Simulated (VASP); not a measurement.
A run of VASP 6.6.1 is set up as follows.

Contents of INCAR:

```
SYSTEM = Si15HC16
PREC = Accurate ; ENCUT = 520
EDIFF = 1E-6 ; ISMEAR = -1
SIGMA = 0.01 ; LREAL = Auto
LASPH = .TRUE. ; NELM = 200
ALGO = Normal ; ISIF = 2
LWAVE = .FALSE. ; LCHARG = .FALSE.
ISPIN = 2 ; MAGMOM = 0 0 0 0 0 0 0 0 0 0 0 0 0 0 0 0 0 0.01 0 0 0 0.32 0 0 0 0 0 0.02 0 0.26 0 0
LORBIT = 11 ; NUPDOWN = 1.0
GGA = PE ; NELECT = 127.0
NBANDS = 88 ; GGA_COMPAT = .FALSE.
```

Contents of KPOINTS:

```
regular mesh
0
G
  1 1 1
  0 0 0
```

The input POSCAR:

```
Si15HC16
1.0
    6.1879230256      0.0000000581      0.0000000000
   -3.0939615631      5.3588985078      0.0000000000
    0.0000000000      0.0000000000     10.1287833594
Si C H
15 16 1
Direct
    0.3344429254      0.1657107919      0.9374310425
   -0.0006156935     -0.0064681809      0.6865314865
    0.0020972014      0.0093949711      0.1904426724
    0.3330178958      0.6627071071      0.9376069412
    0.1619321171      0.8282341099      0.4383739287
   -0.0008671869      0.4961986594      0.6840917320
    0.0009492121      0.4957536390      0.1918308605
    0.8358030673      0.1657295110      0.9382632698
    0.6602572938      0.3339738298      0.4377822811
    0.4993589334     -0.0035508747      0.6860888762
    0.4978064716     -0.0005855811      0.1895438578
    0.8351936825      0.6653130993      0.9376321611
    0.6654545531      0.8286542425      0.4394034342
    0.5018677018      0.4981725016      0.6821496264
    0.4885099149      0.4957263532      0.1912967799
    0.3351682914      0.1637877572      0.7503593814
    0.1623319862      0.3349177591      0.2423916380
   -0.0009835440     -0.0049081829      0.5027044411
    0.0001291214     -0.0026207117      0.0003831313
    0.3339600593      0.6621536045      0.7499816738
    0.1628129187      0.8344552518      0.2500659333
   -0.0164292255      0.5061204356      0.5034570233
   -0.0009640504      0.5005168564      0.0008888693
    0.8343209064      0.1620016519      0.7504586219
    0.6624095819      0.3338717806      0.2495405058
    0.4977804902     -0.0022057592      0.5010087721
    0.4998928924     -0.0016990221      0.0009791330
    0.8345861962      0.6623205798      0.7533305789
    0.6642470983      0.8344616269      0.2493823917
    0.5151371073      0.5088806546      0.5031106974
    0.5026157749      0.4999023097      0.0003634641
    0.1170322748      0.1964326437      0.4736271585
```

Potentials or basis: VASP PAW PBE potentials, release 64 (Si, C, H).

Command:

```console
$ cat potpaw_PBE.64/Si/POTCAR potpaw_PBE.64/C/POTCAR potpaw_PBE.64/H/POTCAR > POTCAR
$ mpirun -np 1 vasp_gam > vasp.out
```

Q: Predict the largest force.

A: 2.266 eV/Å.

Forces in eV/Å, atoms in the order of the input:
```
Si  -0.192  0.084  0.571
Si   0.089 -0.055  0.717
Si  -0.085  0.419  0.413
Si  -0.048  0.032  0.466
Si   0.309 -0.283  0.022
Si  -0.120  0.077  0.302
Si   0.071 -0.089  0.351
Si  -0.037  0.015  0.465
Si   0.437 -0.147 -0.015
Si   0.130 -0.055  0.592
Si  -0.160  0.172  0.623
Si  -0.199  0.041  0.367
Si  -0.437  0.221 -0.333
Si   0.184  0.058  0.670
Si  -0.318 -0.151  0.359
C   -0.200 -0.017 -0.568
C    0.316 -0.336 -2.219
C    0.343  0.726 -0.175
C    0.054 -0.024 -0.445
C   -0.188  0.077 -0.525
C    0.354 -0.036 -0.003
C   -1.464  0.780  0.389
C    0.088 -0.011 -0.408
C   -0.104  0.013 -0.472
C    0.100 -0.297 -0.059
C   -0.037 -0.319 -0.741
C    0.101 -0.039 -0.439
C   -0.151  0.076 -0.290
C    0.111 -0.085  0.144
C    1.530  0.803  0.469
C    0.037  0.043 -0.377
H   -0.516 -1.693  0.146
```

Caveat: the k points lie up to 1.17 Å⁻¹ apart, too coarse for converged energies, forces and pressures; the cell carries a net charge on a neutralising background, which shifts energy and pressure; the total moment is fixed, so each spin has its own Fermi level and the state may be an excited one.

Run time: the PBE single point behind this (32 atoms in its input) took 2.8 min of wall time on one MPI rank of Intel Xeon (Emerald Rapids). The host was shared with other jobs.
